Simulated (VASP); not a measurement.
Wanted: the native input for a VASP 6.6.1 run.

```
Task                   : single point
Functional             : PBEsol
Potentials or basis    : VASP PAW PBE potentials, release 64 (Mg, Se)
Cutoff                 : 600 eV
k mesh                 : 4 × 4 × 4
Occupations            : gaussian, width 0.01 eV
Spin                   : no spin polarisation
Dipole correction      : no
Further INCAR settings : ALGO = Normal; EDIFF = 1e-06; NBANDS = 11
```

The structure of MgSe lies in POSCAR:

```
MgSe
1.0
    0.0000000000      2.9388459886      2.9388459886
    2.9388459886      0.0000000000      2.9388459886
    2.9388459886      2.9388459886      0.0000000000
Mg Se
1 1
Direct
    0.0000000000      0.0000000000      0.0000000000
    0.2500000000      0.2500000000      0.2500000000
```

These files were run (other wordings do the same):

INCAR

```
ALGO = Normal ; EDIFF = 1E-6
ENCUT = 600 ; GGA = PS
GGA_COMPAT = F ; ISIF = 2
ISMEAR = 0 ; LASPH = T
LCHARG = F ; LREAL = F
LWAVE = F ; NBANDS = 11
NELM = 120 ; PREC = Accurate
SIGMA = 0.01
```

KPOINTS

```
k-points
0
Gamma
  4 4 4
```

Potentials or basis: VASP PAW PBE potentials, release 64 (Mg, Se).

Launch:

```bash
$ cat potpaw_PBE.64/Mg/POTCAR potpaw_PBE.64/Se/POTCAR > POTCAR
$ mpirun -np 1 vasp_std > vasp.out
```

It gave:

* Pressure: 1.7 GPa
* Band gap on the k mesh: 2.64 eV

Caveat: the k points lie up to 0.46 Å⁻¹ apart; the PAW data sets were made with another functional, which shifts forces and pressure a little.

Run time: 7.1 s on 1 thread of Intel(R) Xeon(R) Platinum 8488C (Sapphire Rapids) (shared host), peak memory 0.2 GiB.
